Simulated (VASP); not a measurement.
Write the native input for VASP 6.6.1 that does the following.

```
Task                   : single point
Functional             : r2SCAN
Dispersion             : rVV10
Potentials or basis    : VASP PAW PBE potentials, release 64 (C)
Cutoff                 : 660 eV
k mesh                 : 12 × 12 × 12
Occupations            : gaussian, width 0.02 eV
Spin                   : no spin polarisation
Dipole correction      : no
Further INCAR settings : ALGO = Normal; EDIFF = 1e-06; NBANDS = 11
```

Crystal: C.

```
C
1.0
     0.00000    1.77892    1.77892
     1.77892    0.00000    1.77892
     1.77892    1.77892    0.00000
C
2
Direct
  0.00000 0.00000 0.00000
  0.25000 0.25000 0.25000
```

One way to write it, as run:

POSCAR

```
C
1.0
    0.0000000000      1.7789244060      1.7789244060
    1.7789244060      0.0000000000      1.7789244060
    1.7789244060      1.7789244060      0.0000000000
C
2
Direct
    0.0000000000      0.0000000000      0.0000000000
    0.2500000000      0.2500000000      0.2500000000
```

INCAR.step1

```
PREC = Accurate ; ENCUT = 660
ISMEAR = 0 ; SIGMA = 0.02
LREAL = F ; LASPH = T
NELM = 120 ; NBANDS = 11
GGA = PE ; ALGO = Normal
EDIFF = 1E-5 ; LWAVE = T
LCHARG = F ; GGA_COMPAT = F
```

INCAR.step2

```
PREC = Accurate ; ENCUT = 660
EDIFF = 1E-6 ; ISMEAR = 0
SIGMA = 0.02 ; LREAL = F
LASPH = T ; NELM = 120
ALGO = Normal ; ISIF = 2
LWAVE = F ; LCHARG = T
METAGGA = R2SCAN ; LMIXTAU = T
LUSE_VDW = T ; IVDW_NL = 2
BPARAM = 11.95 ; CPARAM = 0.0093
LELF = T ; LVHAR = T
NBANDS = 11 ; ISTART = 1
GGA_COMPAT = F
```

KPOINTS

```
Automatic mesh
0
Gamma
  12 12 12
```

Potentials or basis: VASP PAW PBE potentials, release 64 (C).

The run is started by

```console
$ cat potpaw_PBE.64/C/POTCAR > POTCAR
$ cp INCAR.step1 INCAR
$ mpirun -np 1 vasp_std > vasp.out
$ cp INCAR.step2 INCAR
$ mpirun -np 1 vasp_std > vasp.out
```

Results of the run:

| Property | Result |
| --- | --- |
| Pressure | 0.2 GPa |
| Band gap on the k mesh | 4.33 eV (least direct gap 5.85 eV) |

Caveat: the PAW data sets were made with another functional, which shifts forces and pressure a little.

It took 42 s on 1 thread of Intel Xeon 8481C (shared host), peak memory 0.21 GiB.
